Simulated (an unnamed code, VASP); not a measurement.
# One calculation of Na, two programs

INCAR

```
PREC = Accurate
ENCUT = 500
EDIFF = 1E-7
ISMEAR = 0
SIGMA = 0.1
LREAL = False
LASPH = True
NELM = 120
ALGO = Normal
ISIF = 3
LWAVE = False
LCHARG = False
GGA = PE
IBRION = 2
NSW = 80
EDIFFG = -0.05
GGA_COMPAT = False
NELMIN = 4
```

File KPOINTS:

```
Automatic mesh
0
Gamma
  8 8 8
```

Contents of POSCAR:

```
Na
1.0
    0.0000000000      2.2762699761      2.2762699761
    2.2762699761      0.0000000000      2.2762699761
    2.2762699761      2.2762699761      0.0000000000
Na
1
Direct
    0.0000000000      0.0000000000      0.0000000000
```

Input for the unnamed code:

```yaml
crystal:
  lattice:
    - [0.0, 2.2762699761, 2.2762699761]
    - [2.2762699761, 0.0, 2.2762699761]
    - [2.2762699761, 2.2762699761, 0.0]
  atoms:
    - { symbol: Na, position: [0.0, 0.0, 0.0] }
basis:
  ecutwfc: 420
kpoints:
  mp_grid: { grid: [8, 8, 8] }
hamiltonian:
  xc: pbe
scf:
  occupations: { method: gaussian, width: 0.1 }
output:
  forces: true
  stress: true
  eigenvalues: true
relax:
  adjacent_minimum: "off"
  f_tol: 0.05
  max_steps: 60
  cell: { stress_tol: 0.5 }
```

Alike in both runs: task relaxation of cell and atoms; functional PBE; k mesh 8 × 8 × 8; occupations gaussian, width 0.1 eV; no spin polarisation.

|  | VASP | unnamed code |
| --- | --- | --- |
| version | VASP 6.6.1 | unnamed code |
| potentials or method | VASP PAW PBE potentials, release 64 (Na_pv), cutoff 500 eV | scalar-relativistic, plane waves, PAW |
| valence electrons in the cell | 7 | 9 |

```csv
,VASP,unnamed code,unnamed code less VASP
"gap on the k mesh at the Fermi level, each at its own relaxed structure (eV)",none,none,-
relaxed volume (Å³/atom),35.47,35.79,+0.326
relaxed cell length with the largest relative difference (Å),3.688,3.699,+0.0112
```

A gap of «none» marks a metal or a gap that the smearing closes. VASP's potentials hold 7 valence electrons a cell and the unnamed code's 9, so a difference there can come from the potentials and not from the codes.

Noted on VASP's run: the volume moved by over 15 %.

How long it took:

|  | unnamed code | VASP |
| --- | --- | --- |
| wall time | 3.5 s | not given |
| run on | 1 thread | 1 core |
| processor | Arm Neoverse V2 | Intel Xeon 8259CL |
| launch command | `dft run input.yaml --threads 1 --pin off --max-ram 2560MiB --backend cpu --events-out ev --progress --plain --runs-dir out` | `mpirun -np 1 vasp_std > vasp.out` |

Each time is that of a single run on a shared host, so it is rough. The unnamed code's time covers its whole relaxation, of 7 steps. The unnamed code was a development build.
